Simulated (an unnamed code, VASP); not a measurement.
# Two plane-wave programs on SrTe

File INCAR:

```
ALGO = Normal ; DIPOL = 0.5 0.5 0.500
EDIFF = 1E-6 ; ENCUT = 400
GGA = PE ; GGA_COMPAT = F
IDIPOL = 3 ; ISIF = 2
ISMEAR = 0 ; LASPH = T
LCHARG = F ; LDIPOL = T
LREAL = F ; LWAVE = F
NBANDS = 42 ; NELM = 120
NELMDL = -8 ; PREC = Accurate
SIGMA = 0.03
```

Contents of KPOINTS:

```
k-points
0
Gamma
  6 6 1
```

The input POSCAR:

```
SrTe
1.0
    4.7512551777      0.0000000000      0.0000000000
    0.0000000000      4.7512551777      0.0000000000
    0.0000000000      0.0000000000     32.2129480027
Sr Te
4 4
Direct
    0.0000000000      0.0000000000      0.3470821829
    0.5000000000      0.5000000000      0.4464433042
    1.0000000000      1.0000000000      0.5535560838
    0.5000000000      0.5000000000      0.6529171667
    0.5000000000      0.5000000000      0.3414775946
    0.0000000000      1.0000000000      0.4489175953
    0.5000000000      0.5000000000      0.5510827243
    1.0000000000      1.0000000000      0.6585224054
```

Input for the unnamed code:

```yaml
crystal:
  lattice:
    - [4.7512551777, 0.0, 0.0]
    - [0.0, 4.7512551777, 0.0]
    - [0.0, 0.0, 32.2129480027]
  atoms:
    - { symbol: Sr, position: [0.0, 0.0, 0.3470821829] }
    - { symbol: Te, position: [0.5, 0.5, 0.3414775946] }
    - { symbol: Sr, position: [0.5, 0.5, 0.4464433042] }
    - { symbol: Te, position: [0.0, 1.0, 0.4489175953] }
    - { symbol: Sr, position: [1.0, 1.0, 0.5535560838] }
    - { symbol: Te, position: [0.5, 0.5, 0.5510827243] }
    - { symbol: Sr, position: [0.5, 0.5, 0.6529171667] }
    - { symbol: Te, position: [1.0, 1.0, 0.6585224054] }
basis:
  ecutwfc: 420
kpoints:
  mp_grid: { grid: [6, 6, 1] }
hamiltonian:
  xc: pbe
  pseudopotentials: { kind: paw, paw: { folder: soft_1 } }
scf:
  occupations: { method: gaussian, width: 0.03 }
  n_extra_bands: 8
  max_iter: 160
output:
  forces: true
  eigenvalues: true
efield:
  axis: 3
  dipole_correction: true
```

Alike in both runs: task single point; functional PBE; k mesh 6 × 6 × 1; occupations gaussian, width 0.03 eV; no spin polarisation.

```csv
,VASP,unnamed code
version,VASP 6.6.1,unnamed code
potentials or method,"VASP PAW PBE potentials, release 64 (Sr_sv, Te)","scalar-relativistic, plane waves, PAW"
plane-wave cutoff (eV),400,420
valence electrons in the cell,64,104
```

|  | VASP | unnamed code | unnamed code less VASP |
| --- | --- | --- | --- |
| gap on the k mesh at the Fermi level (eV) | 1.89 | 1.91 | +0.021 |
| least direct gap on the mesh (eV) | 1.89 | 1.91 | +0.021 |
| rms of the force components (eV/Å) | 0.002 | 0.003 | +0.0008 |

With one functional, cell and mesh, what is left measures potentials, basis and numerics. VASP's potentials hold 64 valence electrons a cell and the unnamed code's 104, so a difference there can come from the potentials and not from the codes.

Spin-orbit coupling is off throughout.

Time and hardware:

|  | unnamed code | VASP |
| --- | --- | --- |
| wall time | 17 s | not given |
| run on | 4 threads | 1 core |
| processor | Arm Neoverse V1 | Intel Xeon 8259CL |
| launch command | `dft run input.yaml --threads 4 --pin off --max-ram 12288MiB --backend cpu --events-out ev --progress --plain --runs-dir out` | `mpirun -np 1 vasp_std > vasp.out` |

Each time is that of a single run on a host shared with other jobs, which can slow it. A time includes anything else that the run computed. The unnamed code was a development build. These times show the scale of the cost.
